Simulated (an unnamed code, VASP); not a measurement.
**One calculation of MoS2, two programs**

```
CELL_PARAMETERS angstrom
3.17241 0.00000 0.00000
-1.58620 2.74739 0.00000
0.00000 0.00000 43.38004
ATOMIC_POSITIONS crystal
Mo 0.33333 0.66667 0.25088
Mo 0.66667 0.33333 0.39457
S 0.66667 0.33333 0.28676
S 0.66667 0.33333 0.21503
S 0.33333 0.66667 0.43043
S 0.33333 0.66667 0.35870
```

Alike in both runs: task single point; functional HSE06; k mesh 6 × 6 × 1; no spin polarisation.

|  | VASP | unnamed code |
| --- | --- | --- |
| version | VASP 6.6.1 | unnamed code |
| potentials or method | VASP PAW PBE potentials, release 64 (Mo_sv, S) | plane waves, PAW |
| plane-wave cutoff (eV) | 520 | 420 |
| occupations | gaussian, width 0.01 eV | fixed |
| valence electrons in the cell | 52 | 52 |

|  | VASP | unnamed code | unnamed code less VASP |
| --- | --- | --- | --- |
| gap on the k mesh at the Fermi level (eV) | 1.75 | 1.73 | -0.018 |
| rms of the force components (eV/Å) | 0.182 | 0.168 | -0.0135 |

The unnamed code's warnings: stress exchange threshold loose, stress scf threshold loose.

Run times:

- unnamed code: 109 s of wall time on 4 threads of an Intel Xeon Platinum 8488C (Sapphire Rapids), started by `dft run input.yaml --threads 4 --pin off --max-ram 5529MiB --backend cpu --events-out ev --progress --plain --runs-dir out`.

Each time is that of a single run on a host shared with other jobs, which can slow it. A run may also have computed things that aren't shown. The unnamed code was a development build.
